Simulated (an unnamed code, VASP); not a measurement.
## Al3Cu in VASP and in the unnamed code

```
Cu Al
1.0
     3.92415    0.00000    0.00000
     0.00000    3.92415    0.00000
     0.00000    0.00000    3.92415
Cu Al
1 3
Direct
  0.00230 0.99990 0.99342
  0.49833 0.49901 0.99703
  0.49636 0.99928 0.50030
  0.99931 0.50120 0.50511
```

Change from the starting cell: atoms moved at random, drawn with an rms of 0.05 Å.

Alike in both runs: task single point; functional PBEsol; k mesh 7 × 7 × 7; occupations fermi-dirac, width 0.05 eV; no spin polarisation.

```csv
,VASP,unnamed code
version,VASP 6.6.1,unnamed code
potentials or method,"VASP PAW PBE potentials, release 64 (Cu, Al), cutoff 600 eV","all-electron LAPW, scalar-relativistic"
```

The unnamed code gave:

```
gap on the k mesh at the Fermi level (eV) : none
pressure (GPa)                            : -2.5
rms of the force components (eV/Å)        : 0.074
```

Task: Which values does VASP return?

Result: gap on the k mesh at the Fermi level (eV): none; pressure (GPa): -2.4; rms of the force components (eV/Å): 0.075.

VASP's potentials were made for PBE, not for PBEsol. Atom by atom the forces differ by 0.001 eV/Å (rms over components). A gap of «none» marks a metal or a gap that the smearing closes. The unnamed code ran all-electron here, and VASP with PAW potentials.

Cost of the runs:

|  | VASP | unnamed code |
| --- | --- | --- |
| wall time | not given | 65 s |
| run on | 1 core | 2 threads |
| processor | Intel Xeon 8259CL | Arm Neoverse V2 |
| launch command | `mpirun -np 1 vasp_std > vasp.out` | `dft run input.yaml --threads 2 --pin off --max-ram 8192MiB --backend cpu --events-out ev --progress --plain --runs-dir out` |

Each run was timed once on a shared host, so it is rough. A time includes anything else that the run computed. The unnamed code was a development build. These times show the scale of the cost.
